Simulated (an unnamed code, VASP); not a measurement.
## CdSe in VASP and in the unnamed code

```
Cd Se
1.0
     0.00000    2.86858    2.86858
     2.86858    0.00000    2.86858
     2.86858    2.86858    0.00000
Cd Se
1 1
Direct
  0.50000 0.50000 0.50000
  0.00000 0.00000 0.00000
```

Alike in both runs: functional PBE; k mesh 16 × 16 × 16; occupations gaussian, width 0.1 eV; no spin polarisation.

The unnamed code relaxed the structure, and its values are those at the end. VASP's run is a single point on that final structure, the one shown.

|  | VASP | unnamed code |
| --- | --- | --- |
| version | VASP 6.6.1 | unnamed code |
| potentials or method | VASP PAW PBE potentials, release 64 (Cd, Se) | scalar-relativistic, plane waves, PAW |
| plane-wave cutoff (eV) | 520 | 420 |
| valence electrons in the cell | 18 | 36 |

VASP gave:

| Property | Result |
| --- | --- |
| gap on the k mesh at the Fermi level (eV) | none |
| pressure (GPa) | 0.3 |

Task: Estimate the unnamed code's values.

Result: gap on the k mesh at the Fermi level (eV): none; pressure (GPa): 0.0.

A gap of «none» marks a metal or a gap that the smearing closes. The functional is the same, so the differences come from potentials, cutoffs and numerics. VASP's potentials hold 18 valence electrons a cell and the unnamed code's 36, so a difference there can come from the potentials and not from the codes.

Run times:

- unnamed code: 17 s of wall time on 1 thread of an Intel Xeon Platinum 8488C (Sapphire Rapids), started by `dft run input.yaml --threads 1 --pin off --max-ram 2560MiB --backend cpu --events-out ev --progress --plain --runs-dir out`.

Each run was timed once on a host shared with other jobs, which can slow it. The unnamed code's time covers its whole relaxation, of 4 steps. The unnamed code was a development build.
